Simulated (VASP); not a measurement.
# FeRu (P-6m2) in VASP: single point with LDA

Aim: the single point of FeRu with LDA.

All numbers are computed with VASP 6.6.1; they aren't measurements. Logs are shortened: lines on timing, memory, paths and dates and some standing lists are left out, and cuts for length are marked.

## (1) The cell of the first run

It takes space group P-6m2 (No. 187, hexagonal). Conventional cell: a = 2.533 Å, b = 2.533 Å, c = 3.900 Å, α = 90.00°, β = 90.00°, γ = 120.00°. Fe (site symmetry -6m2) has 6 Ru at 2.44 Å and 6 Fe at 2.53 Å within 3.2 Å. Within 3.2 Å of Ru (site symmetry -6m2) lie 6 Fe at 2.44 Å and 6 Ru at 2.53 Å.

## (2) Single point, LDA, collinear spin, ferromagnetic start (10.83 Å³/atom)

INCAR reads:

```
SYSTEM = FeRu
ALGO = Normal ; EDIFF = 1E-6
ENCUT = 690 ; GGA_COMPAT = .FALSE.
ISIF = 2 ; ISMEAR = -1
ISPIN = 2 ; LASPH = .TRUE.
LCHARG = .FALSE. ; LMAXMIX = 4
LORBIT = 11 ; LREAL = .FALSE.
LWAVE = .FALSE. ; MAGMOM = 3 1.5
NBANDS = 27 ; NELM = 200
PREC = Accurate ; SIGMA = 0.05
```

KPOINTS reads:

```
k-points
0
G
  12 12 7
  0 0 0
```

POSCAR reads:

```
FeRu
1.0
    2.5325542409      0.0000000000      0.0000000000
   -1.2662771204      2.1932563091      0.0000000000
    0.0000000000      0.0000000000      3.9004332941
Fe Ru
1 1
Direct
    0.0000000000      0.0000000000      0.5000000000
    0.6666666667      0.3333333333      0.0000000000
```

Potentials or basis: VASP PAW LDA potentials, release 64 (Fe_sv, Ru_sv).

The run is started by

```sh
$ cat potpaw_LDA.64/Fe_sv/POTCAR potpaw_LDA.64/Ru_sv/POTCAR > POTCAR
$ mpirun -np 1 vasp_std > vasp.out
```

OUTCAR:

```text
SYSTEM = FeRu
   EDIFF = 1E-6
   ENCUT = 690
   ISIF = 2
   ISMEAR = -1
   ISPIN = 2
   LASPH = .TRUE.
   LORBIT = 11
   LREAL = .FALSE.
   NELM = 200
   PREC = Accurate

 ion  position               nearest neighbor table
   1  0.000  0.000  0.500-   2 2.44   2 2.44   2 2.44   2 2.44   2 2.44   2 2.44
   2  0.667  0.333  0.000-   1 2.44   1 2.44   1 2.44   1 2.44   1 2.44   1 2.44

  LATTYP: Found a hexagonal cell.
 ALAT       =     2.5325542409
 C/A-ratio  =     1.5401183639

  Lattice vectors:

 A1 = (   2.5325542409,   0.0000000000,   0.0000000000)
 A2 = (  -1.2662771204,   2.1932563091,   0.0000000000)
 A3 = (   0.0000000000,   0.0000000000,   3.9004332941)

Analysis of symmetry for initial positions (statically):
=====================================================================
 Subroutine PRICEL returns:
 Original cell was already a primitive cell.

 Routine SETGRP: Setting up the symmetry group for a
 hexagonal supercell.

 Subroutine GETGRP returns: Found 12 space group operations
 (whereof 12 operations were pure point group operations)
 out of a pool of 24 trial point group operations.

The static configuration has the point symmetry D_3h.

Analysis of symmetry for dynamics (positions and initial velocities):
=====================================================================
 Subroutine PRICEL returns:
 Original cell was already a primitive cell.

 Routine SETGRP: Setting up the symmetry group for a
 hexagonal supercell.

 Subroutine GETGRP returns: Found 12 space group operations
 (whereof 12 operations were pure point group operations)
 out of a pool of 24 trial point group operations.

The dynamic configuration has the point symmetry D_3h.

Analysis of structural, dynamic, and magnetic symmetry:
=====================================================================
 Subroutine PRICEL returns:
 Original cell was already a primitive cell.

 Routine SETGRP: Setting up the symmetry group for a
 hexagonal supercell.

 Subroutine GETGRP returns: Found 12 space group operations
 (whereof 12 operations were pure point group operations)
 out of a pool of 24 trial point group operations.

The overall configuration has the point symmetry D_3h.

 Subroutine INISYM returns: Found 12 space group operations
 (whereof 12 operations are pure point group operations),
 and found     1 'primitive' translations

----------------------------------------------------------------------------------------

                                     Primitive cell

  volume of cell :      21.6651

  direct lattice vectors                    reciprocal lattice vectors
     2.532554241  0.000000000  0.000000000     0.394858275  0.227971532  0.000000000
    -1.266277120  2.193256309  0.000000000     0.000000000  0.455943063  0.000000000
     0.000000000  0.000000000  3.900433294     0.000000000  0.000000000  0.256381772

  length of vectors
     2.532554241  2.532554241  3.900433294     0.455943063  0.455943063  0.256381772

  position of ions in fractional coordinates (direct lattice)
     0.000000000  0.000000000  0.500000000
     0.666666667  0.333333333  0.000000000

  ion indices of the primitive-cell ions
   primitive index   ion index
                 1           1
                 2           2

----------------------------------------------------------------------------------------

 KPOINTS: k-points

Automatic generation of k-mesh.
 Grid dimensions read from file:
 generate k-points for:   12   12    7

 Generating k-lattice:

  Cartesian coordinates                     Fractional coordinates (reciprocal lattice)
     0.032904856  0.018997628  0.000000000     0.083333333  0.000000000  0.000000000
     0.000000000  0.037995255  0.000000000     0.000000000  0.083333333  0.000000000
     0.000000000  0.000000000  0.036625967     0.000000000  0.000000000  0.142857143

  Length of vectors
     0.037995255  0.037995255  0.036625967

  Shift w.r.t. Gamma in fractional coordinates (k-lattice)
     0.000000000  0.000000000  0.000000000

 Subroutine IBZKPT returns following result:
 ===========================================

 Found     76 irreducible k-points:

 Following reciprocal coordinates:
            Coordinates               Weight
  0.000000  0.000000  0.000000      1.000000
  0.083333  0.000000  0.000000      6.000000
  0.166667  0.000000  0.000000      6.000000
  0.250000  0.000000  0.000000      6.000000
  0.333333  0.000000  0.000000      6.000000
  0.416667  0.000000  0.000000      6.000000
[... 16 lines left out ...]
  0.250000  0.000000  0.142857     12.000000
  0.333333  0.000000  0.142857     12.000000
 [... further k-points ...]
   k-points           NKPTS =     76   k-points in BZ     NKDIM =     76   number of bands    NBANDS=     27
   number of dos      NEDOS =    301   number of ions     NIONS =      2
   total plane-waves  NPLWV =  20736
   dimension x,y,z NGX =    24 NGY =   24 NGZ =   36
   dimension x,y,z NGXF=    48 NGYF=   48 NGZF=   72
   ions per type =               1   1
   NGX,Y,Z   is equivalent  to a cutoff of  15.75, 15.75, 15.34 a.u.
   NGXF,Y,Z  is equivalent  to a cutoff of  31.51, 31.51, 30.69 a.u.
 SYSTEM =  FeRu
   PREC   = accura    normal or accurate (medium, high low for compatibility)
   ISTART =      0    job   : 0-new  1-cont  2-samecut
   ICHARG =      2    charge: 1-file 2-atom 10-const
   ISPIN  =      2    spin polarized calculation?
   LNONCOLLINEAR =      F non collinear calculations
   LSORBIT =      F    spin-orbit coupling
   LASPH  =      T    aspherical Exc in radial PAW
   ENCUT  =  690.0 eV  50.71 Ry    7.12 a.u.   5.42  5.42  8.35*2*pi/ulx,y,z
   NELM   =    200;   NELMIN=  2; NELMDL= -5     # of ELM steps
   EDIFF  = 0.1E-05   stopping-criterion for ELM
   LREAL  =      F    real-space projection
   EDIFFG = 0.1E-04   stopping-criterion for IOM
   NSW    =      0    number of steps for IOM
   IBRION =     -1    ionic relax: 0-MD 1-quasi-New 2-CG
   NFREE  =      0    steps in history (QN), initial steepest desc. (CG)
   ISIF   =      2    stress and relaxation
   ISYM   =      2    0-nonsym 1-usesym 2-fastsym
   POTIM  = 0.5000    time-step for ionic-motion
   TEBEG  =    0.0;   TEEND  =   0.0 temperature during run
   PSTRESS=    0.0 pullay stress
   NELECT =      32.0000    total number of electrons
   NUPDOWN=      -1.0000    fix difference up-down
   EMIN   =  10.00;   EMAX   =-10.00  energy-range for DOS
   EFERMI =   0.00;   METHOD = LEGACY
   ISMEAR =    -1;   SIGMA  =   0.05  broadening in eV -4-tet -1-fermi 0-gaus
   EFERMI_NEDOS =   21; number of points for ismear=-14 and -15
   IALGO  =     38    algorithm
   IMIX   =      4    mixing-type and parameters
     AMIX     =   0.40;   BMIX     =  1.00
     AMIX_MAG =   1.60;   BMIX_MAG =  1.00
  volume/ion in A,a.u.               =      10.83        73.10
  Fermi-wavevector in a.u.,A,eV,Ry     =   1.864395  3.523195 47.293403  3.475967
  Thomas-Fermi vector in A             =   2.911540
   LORBIT       =     11    0 simple, 1 ext, 2 COOP (PROOUT), +10 PAW based schemes
   GGA     = CA    functional components
   LHFCALC =     F    Hartree Fock is set to
   AEXX    =    0.0000 exact exchange contribution
   IVDW    =     0    specifies the selected vdW correction
   LEPSILON=     F    determine dielectric tensor
   LRPA    =     F    only Hartree local field effects (RPA)
 spin polarized calculation
  energy-cutoff  :      690.00
  volume of cell :       21.67
 maximum number of plane-waves:       917
 NGX is ok and might be reduce to    24

 number of electron      32.0000007 magnetization       0.0001031

 Free energy of the ion-electron system (eV)
  ---------------------------------------------------
  ext. energy  EPLUGINS =         0.00000000
  ---------------------------------------------------
  free energy    TOTEN  =       -19.92721913 eV

  energy without entropy =      -19.91170338  energy(sigma->0) =      -19.91946125

 E-fermi :  16.2447     XC(G=0): -15.2342

 val. band max:       16.2164371531   @ k =   0.2500   0.0833   0.1429
 cond. band min:      16.2472987310   @ k =   0.1667   0.0833   0.2857
 fundamental gap:      0.0308615778
 Fermi energy:        16.2447015811

 spin component 1

 k-point     1 :       0.0000    0.0000    0.0000
  band No.  band energies     occupation
      1     -69.9498      1.00000
      2     -56.6719      1.00000
      3     -36.6855      1.00000
      4     -36.3356      1.00000
      5     -36.3356      1.00000
      6     -26.8703      1.00000
[... 19 lines left out ...]
     26      40.5329      0.00000
     27      41.6376      0.00000
[... 661 lines left out ...]
 k-point    24 :       0.3333    0.0000    0.1429
  band No.  band energies     occupation
      1     -69.9105      1.00000
      2     -56.4919      1.00000
      3     -36.6330      1.00000
      4     -36.5834      1.00000
      5     -36.3953      1.00000
      6     -27.2147      1.00000
[... 19 lines left out ...]
     26      39.2519      0.00000
     27      40.9256      0.00000

 [... further k-points ...]

 spin component 2

 k-point     1 :       0.0000    0.0000    0.0000
  band No.  band energies     occupation
      1     -69.9496      1.00000
      2     -56.6719      1.00000
      3     -36.6853      1.00000
      4     -36.3354      1.00000
      5     -36.3354      1.00000
      6     -26.8703      1.00000
[... 19 lines left out ...]
     26      40.5330      0.00000
     27      41.6376      0.00000
[... 661 lines left out ...]
 k-point    24 :       0.3333    0.0000    0.1429
  band No.  band energies     occupation
      1     -69.9103      1.00000
      2     -56.4919      1.00000
      3     -36.6328      1.00000
      4     -36.5832      1.00000
      5     -36.3951      1.00000
      6     -27.2148      1.00000
[... 19 lines left out ...]
     26      39.2518      0.00000
     27      40.9256      0.00000

 [... further k-points ...]

------------------------ aborting loop because EDIFF is reached ----------------------------------------

  FORCE on cell =-STRESS in cart. coord.  units (eV):
  Direction    XX          YY          ZZ          XY          YZ          ZX
  --------------------------------------------------------------------------------------
  -------------------------------------------------------------------------------------
  Total        3.0908960      3.0908960      3.4090556      0.0000000      0.0000000      0.0000000
  in kB      228.5777592    228.5777592    252.1062813      0.0000000      0.0000000      0.0000000
  external PRESSURE =     236.4205999 kB  Pullay stress =       0.0000000 kB

 VOLUME and BASIS-vectors are now :
 -----------------------------------------------------------------------------
  energy-cutoff  :      690.00
  volume of cell :       21.67
      direct lattice vectors                 reciprocal lattice vectors
     2.532554241  0.000000000  0.000000000     0.394858275  0.227971532  0.000000000
    -1.266277120  2.193256309  0.000000000     0.000000000  0.455943063  0.000000000
     0.000000000  0.000000000  3.900433294     0.000000000  0.000000000  0.256381772

 POSITION                                       TOTAL-FORCE (eV/Angst)
 -----------------------------------------------------------------------------------
      0.00000      0.00000      1.95022         0.000000      0.000000      0.000000
      1.26628      0.73109      0.00000        -0.000000      0.000000      0.000000
 -----------------------------------------------------------------------------------
    total drift:                               -0.000000      0.000000      0.000000

  FREE ENERGIE OF THE ION-ELECTRON SYSTEM (eV)
  ---------------------------------------------------
  free  energy   TOTEN  =       -19.9272191298 eV

  energy  without entropy=      -19.9117033759  energy(sigma->0) =      -19.91946125

 total charge

# of ion       s       p       d       tot
------------------------------------------
    1        2.207   6.058   5.597  13.862
    2        2.271   6.165   5.407  13.843
--------------------------------------------------
tot          4.478  12.223  11.005  27.705

 magnetization (x)

# of ion       s       p       d       tot
------------------------------------------
    1       -0.000   0.000   0.000   0.000
    2       -0.000  -0.000  -0.000  -0.000
--------------------------------------------------
tot         -0.000  -0.000   0.000   0.000
```

Wall time 79 s (1 thread of Intel Xeon 6975P-C (Granite Rapids), shared host); peak memory 0.22 GiB.

What came out:

```yaml
Free_energy: -19.9272 eV
Pressure: 23.6 GPa
Band_gap_on_the_k_mesh: zero (filled and empty bands overlap)
Net_moment: 0.00 μB per cell
Valence_electrons_inside_the_program's_atomic_spheres: Fe 13.86; Ru 13.84
```

Stress tensor (GPa, compression positive):
```
22.86  0.00  0.00
 0.00 22.86  0.00
 0.00  0.00 25.21
```

Levels at points of the mesh, in eV from the Fermi level:
Spin up:
```csv
k point,band 12,band 13,band 14,band 15,band 16,band 17,band 18,band 19,band 20,band 21
"(0.00, 0.00, 0.00)",-2.90,-1.83,-1.40,-1.40,-1.36,-1.36,1.23,1.23,1.41,11.24
"(0.50, 0.00, 0.00)",-2.94,-2.22,-1.69,-1.16,0.67,1.81,2.50,3.46,6.64,11.85
```
Spin down:
```
           k point  band 13  band 14  band 15  band 16  band 17  band 18  band 19  band 20
(0.00, 0.00, 0.00)    -1.83    -1.40    -1.40    -1.36    -1.36     1.23     1.23     1.41
(0.50, 0.00, 0.00)    -2.22    -1.69    -1.16     0.67     1.81     2.50     3.46     6.64
```

Caveat: the cell stands under pressure; the moments typed at the start vanished in this run.

The gap in the log of VASP goes by the Fermi energy; the results here count the filled bands.